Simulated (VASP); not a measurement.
A run of VASP 6.6.1:

The input INCAR:

```
PREC     = Accurate       # precision mode
ENCUT    = 520            # plane-wave cutoff, eV
EDIFF    = 1E-6           # SCF threshold, eV
ISMEAR   = 0              # smearing method
SIGMA    = 0.1            # smearing width, eV
LREAL    = F              # projectors in reciprocal space
LASPH    = T              # aspherical terms in the spheres
NELM     = 100            # most SCF steps
ALGO     = Fast           # electronic algorithm
ISIF     = 2              # what is computed and relaxed
LWAVE    = F              # write WAVECAR
LCHARG   = T              # write CHGCAR
GGA      = PS             # functional
LELF     = T              # ELF
LVHAR    = T            
NBANDS   = 24             # bands
```

The input KPOINTS:

```
Automatic mesh
0
Gamma
  18 18 18
```

POSCAR

```
Ag
1.0
    1.4266521769      0.8236780184      6.9822809213
   -1.4266521769      0.8236780184      6.9822809213
    0.0000000000     -1.6473560368      6.9822809213
Ag
3
Direct
    0.0000000000      0.0000000000      0.0000000000
    0.7776883383      0.7776883383      0.7776883383
    0.2223116617      0.2223116617      0.2223116617
```

Potentials or basis: VASP PAW PBE potentials, release 64 (Ag).

Command:

```sh
$ cat potpaw_PBE.64/Ag/POTCAR > POTCAR
$ mpirun -np 1 vasp_std > vasp.out
```

Hardware: 1 thread of Intel(R) Xeon(R) 6975P-C (Granite Rapids) (shared host).

Question: Estimate the wall time of this run.

Answer: Wall time 26 min on 1 thread of Intel(R) Xeon(R) 6975P-C (Granite Rapids), on a shared host, peak memory 0.78 GiB. Counts: scf iterations 12, k points 580.
